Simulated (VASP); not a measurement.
# GaSb in VASP: further runs

GaSb is run at these levels: PBE+D3(BJ); tasks: single point.

Program: VASP 6.6.1. These are calculated values, not measurements. Logs are shortened: lines on timing, memory, paths and dates and some standing lists are left out, and cuts for length are marked.

## Step 1: The cell of the first run

The cell holds a slab with vacuum, 4 atoms: a = 4.349 Å, b = 4.349 Å, c = 18.910 Å, α = 90.00°, β = 90.00°, γ = 120.00°.

## Step 2: Single point, PBE+D3(BJ) (layers slid over each other)

The input, INCAR:

```
SYSTEM = GaSb
PREC = Accurate
ENCUT = 400
EDIFF = 1E-6
ISMEAR = 0
SIGMA = 0.05
LREAL = .False.
LASPH = .True.
NELM = 120
ALGO = Normal
ISIF = 2
LWAVE = .False.
LCHARG = .False.
LDIPOL = .True.
IDIPOL = 3
DIPOL = 0.5 0.5 0.386
GGA = PE
IVDW = 12
NBANDS = 26
GGA_COMPAT = .False.
NELMDL = -8
```

The input, KPOINTS:

```
Automatic mesh
0
Gamma
  6 6 1
  0 0 0
```

The input, POSCAR:

```
GaSb
1.0
    4.3491655207      0.0000000000      0.0000000000
   -2.1745827604      3.7664878262      0.0000000000
    0.0000000000      0.0000000000     18.9102906451
Ga Sb
2 2
Direct
    0.3333333333      0.6666666667      0.2752546442
    0.3333333333      1.6666666667      0.5346449103
    0.6666666667      0.3333333333      0.2379656709
    0.6666666667      1.3333333333      0.4973559370
```

Potentials or basis: VASP PAW PBE potentials, release 64 (Ga_d, Sb).

Launch:

```sh
cat potpaw_PBE.64/Ga_d/POTCAR potpaw_PBE.64/Sb/POTCAR > POTCAR
mpirun -np 1 vasp_std > vasp.out
```

OUTCAR:

```text
SYSTEM = GaSb
   PREC = Accurate
   ENCUT = 400
   EDIFF = 1E-6
   ISMEAR = 0
   LREAL = .False.
   LASPH = .True.
   NELM = 120
   ISIF = 2
   GGA = PE
   IVDW = 12
   NELMDL = -8
 IVDW          = 12

 ion  position               nearest neighbor table
   1  0.333  0.667  0.275-   3 2.61   3 2.61   3 2.61
   2  0.333  0.667  0.535-   4 2.61   4 2.61   4 2.61
   3  0.667  0.333  0.238-   1 2.61   1 2.61   1 2.61
   4  0.667  0.333  0.497-   2 2.61   2 2.61   2 2.61

  LATTYP: Found a hexagonal cell.
 ALAT       =     4.3491655207
 C/A-ratio  =     4.3480273526

  Lattice vectors:

 A1 = (   4.3491655207,   0.0000000000,   0.0000000000)
 A2 = (  -2.1745827604,   3.7664878262,   0.0000000000)
 A3 = (   0.0000000000,   0.0000000000,  18.9102906451)

Analysis of symmetry for initial positions (statically):
=====================================================================
 Subroutine PRICEL returns:
 Original cell was already a primitive cell.

 Routine SETGRP: Setting up the symmetry group for a
 hexagonal supercell.

 Subroutine GETGRP returns: Found  6 space group operations
 (whereof  6 operations were pure point group operations)
 out of a pool of 24 trial point group operations.

The static configuration has the point symmetry C_3v.

Analysis of symmetry for dynamics (positions and initial velocities):
=====================================================================
 Subroutine PRICEL returns:
 Original cell was already a primitive cell.

 Routine SETGRP: Setting up the symmetry group for a
 hexagonal supercell.

 Subroutine GETGRP returns: Found  6 space group operations
 (whereof  6 operations were pure point group operations)
 out of a pool of 24 trial point group operations.

The dynamic configuration has the point symmetry C_3v.

 Subroutine INISYM returns: Found  6 space group operations
 (whereof  6 operations are pure point group operations),
 and found     1 'primitive' translations

----------------------------------------------------------------------------------------

                                     Primitive cell

  volume of cell :     309.7710

  direct lattice vectors                    reciprocal lattice vectors
     4.349165521  0.000000000  0.000000000     0.229929166  0.132749666  0.000000000
    -2.174582760  3.766487826  0.000000000     0.000000000  0.265499332  0.000000000
     0.000000000  0.000000000 18.910290645     0.000000000  0.000000000  0.052881260

  length of vectors
     4.349165521  4.349165521 18.910290645     0.265499332  0.265499332  0.052881260

  position of ions in fractional coordinates (direct lattice)
     0.333333333  0.666666667  0.275254644
     0.333333333  0.666666667  0.534644910
     0.666666667  0.333333333  0.237965671
     0.666666667  0.333333333  0.497355937

  ion indices of the primitive-cell ions
   primitive index   ion index
                 1           1
                 2           2
                 3           3
                 4           4

----------------------------------------------------------------------------------------

 KPOINTS: Automatic mesh

Automatic generation of k-mesh.
 Grid dimensions read from file:
 generate k-points for:    6    6    1

 Generating k-lattice:

  Cartesian coordinates                     Fractional coordinates (reciprocal lattice)
     0.038321528  0.022124944  0.000000000     0.166666667 -0.000000000  0.000000000
     0.000000000  0.044249889  0.000000000     0.000000000  0.166666667  0.000000000
     0.000000000  0.000000000  0.052881260     0.000000000  0.000000000  1.000000000

  Length of vectors
     0.044249889  0.044249889  0.052881260

  Shift w.r.t. Gamma in fractional coordinates (k-lattice)
     0.000000000  0.000000000  0.000000000

 Subroutine IBZKPT returns following result:
 ===========================================

 Found      7 irreducible k-points:

 Following reciprocal coordinates:
            Coordinates               Weight
  0.000000  0.000000  0.000000      1.000000
  0.166667 -0.000000  0.000000      6.000000
  0.333333 -0.000000  0.000000      6.000000
  0.500000 -0.000000  0.000000      3.000000
  0.166667  0.166667  0.000000      6.000000
  0.333333  0.166667  0.000000     12.000000
  0.333333  0.333333  0.000000      2.000000
   k-points           NKPTS =      7   k-points in BZ     NKDIM =      7   number of bands    NBANDS=     26
   number of dos      NEDOS =    301   number of ions     NIONS =      4
   total plane-waves  NPLWV =  98784
   dimension x,y,z NGX =    28 NGY =   28 NGZ =  126
   dimension x,y,z NGXF=    56 NGYF=   56 NGZF=  252
   ions per type =               2   2
   NGX,Y,Z   is equivalent  to a cutoff of  10.70, 10.70, 11.08 a.u.
   NGXF,Y,Z  is equivalent  to a cutoff of  21.41, 21.41, 22.15 a.u.
 SYSTEM =  GaSb
   PREC   = accura    normal or accurate (medium, high low for compatibility)
   ISTART =      0    job   : 0-new  1-cont  2-samecut
   ICHARG =      2    charge: 1-file 2-atom 10-const
   ISPIN  =      1    spin polarized calculation?
   LNONCOLLINEAR =      F non collinear calculations
   LSORBIT =      F    spin-orbit coupling
   LASPH  =      T    aspherical Exc in radial PAW
   ENCUT  =  400.0 eV  29.40 Ry    5.42 a.u.   7.09  7.09 30.84*2*pi/ulx,y,z
   NELM   =    120;   NELMIN=  2; NELMDL= -8     # of ELM steps
   EDIFF  = 0.1E-05   stopping-criterion for ELM
   LREAL  =      F    real-space projection
   EDIFFG = 0.1E-04   stopping-criterion for IOM
   NSW    =      0    number of steps for IOM
   IBRION =     -1    ionic relax: 0-MD 1-quasi-New 2-CG
   NFREE  =      0    steps in history (QN), initial steepest desc. (CG)
   ISIF   =      2    stress and relaxation
   ISYM   =      2    0-nonsym 1-usesym 2-fastsym
   POTIM  = 0.5000    time-step for ionic-motion
   TEBEG  =    0.0;   TEEND  =   0.0 temperature during run
   PSTRESS=    0.0 pullay stress
   NELECT =      36.0000    total number of electrons
   NUPDOWN=      -1.0000    fix difference up-down
   EMIN   =  10.00;   EMAX   =-10.00  energy-range for DOS
   EFERMI =   0.00;   METHOD = LEGACY
   ISMEAR =     0;   SIGMA  =   0.05  broadening in eV -4-tet -1-fermi 0-gaus
   EFERMI_NEDOS =   21; number of points for ismear=-14 and -15
   IALGO  =     38    algorithm
   IMIX   =      4    mixing-type and parameters
     AMIX     =   0.40;   BMIX     =  1.00
     AMIX_MAG =   1.60;   BMIX_MAG =  1.00
  volume/ion in A,a.u.               =      77.44       522.61
  Fermi-wavevector in a.u.,A,eV,Ry     =   0.798906  1.509713  8.683919  0.638250
  Thomas-Fermi vector in A             =   1.905907
   LORBIT       =      0    0 simple, 1 ext, 2 COOP (PROOUT), +10 PAW based schemes
   GGA     = PE    functional components
   LHFCALC =     F    Hartree Fock is set to
   AEXX    =    0.0000 exact exchange contribution
   IVDW    =    12    specifies the selected vdW correction
   LEPSILON=     F    determine dielectric tensor
   LRPA    =     F    only Hartree local field effects (RPA)
 non-spin polarized calculation
 Gauss-broadening in eV      SIGMA  =   0.05
  energy-cutoff  :      400.00
  volume of cell :      309.77
 maximum number of plane-waves:      5661
   NGX = 15   NGY = 15   NGZ = 61

 number of electron      35.9999990 magnetization

 dipolmoment           0.000000      0.000000     -0.085077 electrons x Angstroem

 Free energy of the ion-electron system (eV)
  ---------------------------------------------------
  ext. energy  EPLUGINS =         0.00000000
  ---------------------------------------------------
  free energy    TOTEN  =       -13.15549289 eV

  energy without entropy =      -13.15549288  energy(sigma->0) =      -13.15549288

 E-fermi :  -1.0144     XC(G=0):  -4.2883

 val. band max:       -1.2023546373   @ k =   0.3333   0.3333   0.0000
 cond. band min:      -0.8308524681   @ k =   0.0000   0.0000   0.0000
 fundamental gap:      0.3715021692
 Fermi energy:        -1.0143883597

 k-point     1 :       0.0000    0.0000    0.0000
  band No.  band energies     occupation
      1     -16.3145      2.00000
      2     -16.2599      2.00000
      3     -16.2599      2.00000
      4     -16.1968      2.00000
      5     -16.1968      2.00000
      6     -15.8841      2.00000
[... 18 lines left out ...]
     25       2.9172      0.00000
     26       2.9172      0.00000

 k-point     2 :       0.1667   -0.0000    0.0000
  band No.  band energies     occupation
      1     -16.3101      2.00000
      2     -16.2639      2.00000
      3     -16.2601      2.00000
      4     -16.1993      2.00000
      5     -16.1926      2.00000
      6     -15.8796      2.00000
[... 18 lines left out ...]
     25       3.3504      0.00000
     26       3.3939      0.00000

 k-point     3 :       0.3333   -0.0000    0.0000
  band No.  band energies     occupation
      1     -16.3010      2.00000
      2     -16.2722      2.00000
      3     -16.2604      2.00000
      4     -16.2043      2.00000
      5     -16.1840      2.00000
      6     -15.8703      2.00000
[... 18 lines left out ...]
     25       4.5784      0.00000
     26       4.7607      0.00000

 k-point     4 :       0.5000   -0.0000    0.0000
  band No.  band energies     occupation
      1     -16.2959      2.00000
      2     -16.2769      2.00000
      3     -16.2607      2.00000
      4     -16.2068      2.00000
      5     -16.1795      2.00000
      6     -15.8649      2.00000
[... 18 lines left out ...]
     25       4.8213      0.00000
     26       5.0048      0.00000

 k-point     5 :       0.1667    0.1667    0.0000
  band No.  band energies     occupation
      1     -16.3031      2.00000
      2     -16.2698      2.00000
      3     -16.2608      2.00000
      4     -16.2027      2.00000
      5     -16.1866      2.00000
      6     -15.8724      2.00000
[... 18 lines left out ...]
     25       3.6297      0.00000
     26       4.1343      0.00000

 k-point     6 :       0.3333    0.1667    0.0000
  band No.  band energies     occupation
      1     -16.2944      2.00000
      2     -16.2770      2.00000
      3     -16.2617      2.00000
      4     -16.2059      2.00000
      5     -16.1808      2.00000
      6     -15.8636      2.00000
[... 18 lines left out ...]
     25       4.3276      0.00000
     26       4.9505      0.00000

 k-point     7 :       0.3333    0.3333    0.0000
  band No.  band energies     occupation
      1     -16.2873      2.00000
      2     -16.2824      2.00000
      3     -16.2629      2.00000
      4     -16.2063      2.00000
      5     -16.1800      2.00000
      6     -15.8570      2.00000
[... 18 lines left out ...]
     25       4.5890      0.00000
     26       4.9457      0.00000

------------------------ aborting loop because EDIFF is reached ----------------------------------------

 vacuum level on the upper side and lower side of the slab       (xc-potential included)        -0.466         0.375

 Edisp (eV)   -0.72084

 E8    (eV) :    -0.3455

  FORCE on cell =-STRESS in cart. coord.  units (eV):
  Direction    XX          YY          ZZ          XY          YZ          ZX
  --------------------------------------------------------------------------------------
  -------------------------------------------------------------------------------------
  Total      -0.18432    -0.18432    -0.35687     0.00000     0.00000     0.00000
  in kB      -0.95333    -0.95333    -1.84576     0.00000     0.00000     0.00000
  external pressure =       -1.25 kB  Pullay stress =        0.00 kB

 VOLUME and BASIS-vectors are now :
 -----------------------------------------------------------------------------
  energy-cutoff  :      400.00
  volume of cell :      309.77
      direct lattice vectors                 reciprocal lattice vectors
     4.349165521  0.000000000  0.000000000     0.229929166  0.132749666  0.000000000
    -2.174582760  3.766487826  0.000000000     0.000000000  0.265499332  0.000000000
     0.000000000  0.000000000 18.910290645     0.000000000  0.000000000  0.052881260

 POSITION                                       TOTAL-FORCE (eV/Angst)
 -----------------------------------------------------------------------------------
     -0.00000      2.51099      5.20515        -0.000000      0.000000      0.072288
     -0.00000      2.51099     10.11029         0.000000     -0.000000      0.032107
      2.17458      1.25550      4.50000         0.000000     -0.000000     -0.009535
      2.17458      1.25550      9.40515        -0.000000     -0.000000     -0.094860
 -----------------------------------------------------------------------------------
    total drift:                               -0.000002      0.000002     -0.001320

  FREE ENERGIE OF THE ION-ELECTRON SYSTEM (eV)
  ---------------------------------------------------
  free  energy   TOTEN  =       -13.8763376166 eV

  energy  without entropy=      -13.8763376144  energy(sigma->0) =      -13.87633762

 vacuum level on the upper side and lower side of the slab         2.913         3.848
```

Wall time 2.3 min (1 thread of Intel Xeon (Emerald Rapids), shared host); peak memory 0.3 GiB.

What came out:

- Free energy: -13.8763 eV
- Largest force: 0.095 eV/Å
- Band gap on the k mesh: 0.37 eV (least direct gap 0.46 eV)
- Dispersion energy per atom: -0.180 eV

Forces in eV/Å, atoms in the order of the input:
```
Ga   0.000  0.000  0.072
Ga   0.000  0.000  0.032
Sb   0.000  0.000 -0.010
Sb   0.000  0.000 -0.095
```

Caveat: the cell differs from its parent crystal (layers slid over each other); semilocal functionals underestimate gaps, and a narrow one can read as zero; spin-orbit coupling is left out, which moves the levels of the heavy elements.

## Step 3: Single point, PBE+D3(BJ)

The input, INCAR:

```
PREC = Accurate ; ENCUT = 400
EDIFF = 1E-6 ; ISMEAR = 0
SIGMA = 0.05 ; LREAL = False
LASPH = True ; NELM = 120
ALGO = Normal ; ISIF = 2
LWAVE = False ; LCHARG = False
LDIPOL = True ; IDIPOL = 3
DIPOL = 0.5 0.5 0.386 ; GGA = PE
IVDW = 12 ; NBANDS = 26
GGA_COMPAT = False ; NELMDL = -8
```

The input, KPOINTS:

```
Automatic mesh
0
Gamma
  6 6 1
```

The input, POSCAR:

```
GaSb
1.0
    4.3491655207      0.0000000000      0.0000000000
   -2.1745827604      3.7664878262      0.0000000000
    0.0000000000      0.0000000000     18.9102906451
Ga Sb
2 2
Direct
    0.3333333333      0.6666666667      0.2752546442
    0.0000000000      1.0000000000      0.5346449103
    0.6666666667      0.3333333333      0.2379656709
    0.3333333333      0.6666666667      0.4973559370
```

Potentials or basis: VASP PAW PBE potentials, release 64 (Ga_d, Sb).

Launch:

```sh
cat potpaw_PBE.64/Ga_d/POTCAR potpaw_PBE.64/Sb/POTCAR > POTCAR
mpirun -np 1 vasp_std > vasp.out
```

It took 65 s on 1 thread of Intel Xeon 8481C, shared host; peak memory 0.3 GiB.

It converged, with:

| Property | Result |
| --- | --- |
| Free energy | -13.9417 eV |
| Largest force | 0.199 eV/Å |
| Band gap on the k mesh | 0.25 eV |
| Dispersion energy per atom | -0.180 eV |

Forces on the atoms (eV/Å):
```
Ga   0.000  0.000  0.187
Ga   0.000  0.000 -0.010
Sb   0.000  0.000  0.021
Sb   0.000  0.000 -0.199
```

Levels at points of the mesh, in eV from the valence-band top:
```
           k point  band 14  band 15  band 16  band 17  band 18  band 19  band 20  band 21  band 22  band 23
(0.00, 0.00, 0.00)    -2.41    -0.69    -0.69     0.00     0.00     0.25     0.92     2.15     3.53     3.53
(0.50, 0.00, 0.00)    -5.74    -2.02    -1.36    -1.34    -0.60     0.63     1.33     1.62     2.33     5.07
```

Caveat: semilocal functionals underestimate gaps, and a narrow one can read as zero; spin-orbit coupling is left out, which moves the levels of the heavy elements.
